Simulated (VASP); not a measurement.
# AlIn2N3: single point with PBE

AlIn2N3:

```
CELL_PARAMETERS angstrom
5.29969 -3.05023 0.00000
5.29969 3.05023 0.00000
0.00000 0.00000 5.40121
ATOMIC_POSITIONS crystal
Al 0.34114 0.65886 0.98922
Al 0.65886 0.34114 0.48922
In 0.98838 0.33541 0.98725
In 0.66459 0.01162 0.98725
In 0.01162 0.66459 0.48725
In 0.33541 0.98838 0.48725
N 0.96921 0.33293 0.38539
N 0.66707 0.03079 0.38539
N 0.03079 0.66707 0.88539
N 0.33293 0.96921 0.88539
N 0.36829 0.63171 0.33750
N 0.63171 0.36829 0.83750
```

This cell differs from its parent crystal: biaxial strain in the a-b plane: +3.0 %.

```yaml
Program: VASP 6.6.1
Task: single point
Functional: PBE
Potentials_or_basis: VASP PAW PBE potentials, release 64 (Al, In_d, N)
Cutoff: 600 eV
k_mesh: 6 × 6 × 6
Occupations: gaussian, width 0.02 eV
Spin: no spin polarisation
```

```json
{"Pressure": "-5.1 GPa", "Largest force": "0.488 eV/Å", "Band gap on the k mesh": "0.72 eV"}
```

Forces in eV/Å, atoms in the order of the input:
```
Al   0.000  0.008 -0.413
Al   0.000 -0.008 -0.413
In  -0.001 -0.003 -0.458
In   0.001 -0.003 -0.458
In   0.001  0.003 -0.458
In  -0.001  0.003 -0.458
N   -0.085  0.048  0.423
N    0.085  0.048  0.423
N    0.085 -0.048  0.423
N   -0.085 -0.048  0.423
N    0.000 -0.071  0.483
N    0.000  0.071  0.483
```

Stress tensor (GPa, compression positive):
```
-9.10  0.00  0.00
 0.00 -8.88  0.00
 0.00  0.00  2.82
```

Levels at points of the mesh, in eV from the valence-band top:
```tsv
k point	band 40	band 41	band 42	band 43	band 44	band 45	band 46	band 47	band 48	band 49
(0.00, 0.00, 0.00)	-0.75	-0.72	-0.04	-0.04	0.00	0.72	2.97	4.95	5.40	5.45
(0.50, 0.00, 0.00)	-0.76	-0.67	-0.63	-0.59	-0.37	3.33	3.36	4.34	4.37	5.58
(0.50, 0.50, 0.00)	-0.85	-0.69	-0.66	-0.53	-0.32	3.33	3.40	3.92	4.80	5.02
(0.00, 0.00, 0.50)	-0.60	-0.40	-0.40	-0.22	-0.22	2.95	2.95	5.75	5.75	5.92
(0.50, 0.00, 0.50)	-1.13	-0.80	-0.80	-0.74	-0.74	3.78	3.78	4.33	4.33	4.92
(0.50, 0.50, 0.50)	-1.15	-0.87	-0.87	-0.57	-0.57	3.94	3.94	4.28	4.28	4.77
```

It took 14 min on 1 thread of Intel Xeon 8259CL, on a shared host, peak memory 0.65 GiB.

Caveat: the cell differs from its parent crystal (biaxial strain in the a-b plane: +3.0 %); the stress differs along the axes, from -9 to 3 GPa; semilocal functionals underestimate gaps, and a narrow one can read as zero; spin-orbit coupling is left out, which moves the levels of the heavy elements.
